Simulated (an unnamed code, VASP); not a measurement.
## One calculation of HfH2F2, two programs

```
Hf H F
1.0
    -2.21719    2.21719    3.02019
     2.21719   -2.21719    3.02019
     2.21719    2.21719   -3.02019
Hf H F
1 2 2
Direct
  0.00000 0.00000 0.00000
  0.75000 0.25000 0.50000
  0.25000 0.75000 0.50000
  0.31776 0.31776 0.00000
  0.68224 0.68224 0.00000
```

Change from the starting cell: species swapped into the NdNi2Sn2 type (I4/mmm, No. 139).

Alike in both runs: functional PBE; k mesh 12 × 12 × 12; occupations gaussian, width 0.1 eV; no spin polarisation.

The unnamed code relaxed the structure, and its values are those at the end. VASP's run is a single point on that final structure, the one shown.

|  | VASP | unnamed code |
| --- | --- | --- |
| version | VASP 6.6.1 | unnamed code |
| potentials or method | VASP PAW PBE potentials, release 64 (Hf_pv, H, F) | scalar-relativistic, plane waves, PAW |
| plane-wave cutoff (eV) | 520 | 420 |
| valence electrons in the cell | 26 | 42 |

|  | VASP | unnamed code | unnamed code less VASP |
| --- | --- | --- | --- |
| gap on the k mesh at the Fermi level (eV) | none | none | - |
| pressure (GPa) | -1.2 | 0.0 | +1.17 |
| rms of the force components (eV/Å) | 0.073 | 0.001 | -0.0718 |

A gap of «none» marks a metal or a gap that the smearing closes. VASP's potentials hold 26 valence electrons a cell and the unnamed code's 42, so a difference there can come from the potentials and not from the codes.

Spin-orbit coupling is off throughout.

Time and hardware:

|  | unnamed code | VASP |
| --- | --- | --- |
| wall time | 94 s | not given |
| run on | 1 thread | 1 core |
| processor | Arm Neoverse V1 | Intel Xeon 8259CL |
| launch command | `dft run input.yaml --threads 1 --pin off --max-ram 2560MiB --backend cpu --events-out ev --progress --plain --runs-dir out` | `mpirun -np 1 vasp_std > vasp.out` |

Each time is that of a single run on a host shared with other jobs, which can slow it. The unnamed code's time covers its whole relaxation, of 7 steps. The unnamed code was a development build.
